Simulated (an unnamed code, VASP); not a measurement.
# Pt in VASP and in the unnamed code

```
Pt
1.0
     2.53981    0.00000    0.00000
    -1.26991    2.19954    0.00000
     0.00000    0.00000    4.40876
Pt
2
Cartesian
  1.2699 0.7332 3.3066
  0.0000 1.4664 1.1022
```

Change from the starting cell: strain -0.080 along x and y, -0.080 along z, atoms carried along.

Alike in both runs: task single point; functional r2SCAN; k mesh 18 × 18 × 10; occupations gaussian, width 0.15 eV; no spin polarisation.

```csv
,VASP,unnamed code
version,VASP 6.6.1,unnamed code
potentials or method,"VASP PAW PBE potentials, release 64 (Pt_sv_GW)","scalar-relativistic, plane waves, PAW"
plane-wave cutoff (eV),630,500
valence electrons in the cell,36,36
```

```csv
,VASP,unnamed code,unnamed code less VASP
gap on the k mesh at the Fermi level (eV),none,none,-
pressure (GPa),107.5,108.3,+0.86
"traceless stress, the component that is largest in VASP (GPa)",-9.27,-9.24,+0.029
```

VASP's potentials were made for PBE, not for r2SCAN. A gap of «none» marks a metal or a gap that the smearing closes. Both programs put the cell under a high pressure, so it lies far from rest at this level.

Spin-orbit coupling is off throughout. Noted on VASP's run: the cell as given lies far from equilibrium.

How long it took:

|  | VASP | unnamed code |
| --- | --- | --- |
| wall time | not given | 22 s |
| run on | 1 core | 1 thread |
| processor | AMD EPYC 9R45 (Zen 5) | Intel Xeon at 2.5 GHz (Skylake/Cascade Lake) |
| launch command | `mpirun -np 1 vasp_std > vasp.out` | `dft run input.yaml --threads 1 --pin off --max-ram 2560MiB --backend cpu --events-out ev --progress --plain --runs-dir out` |

Each run was timed once on a shared host, so it is rough. A run may also have computed things that aren't shown. The unnamed code was a development build. These times show the scale of the cost.
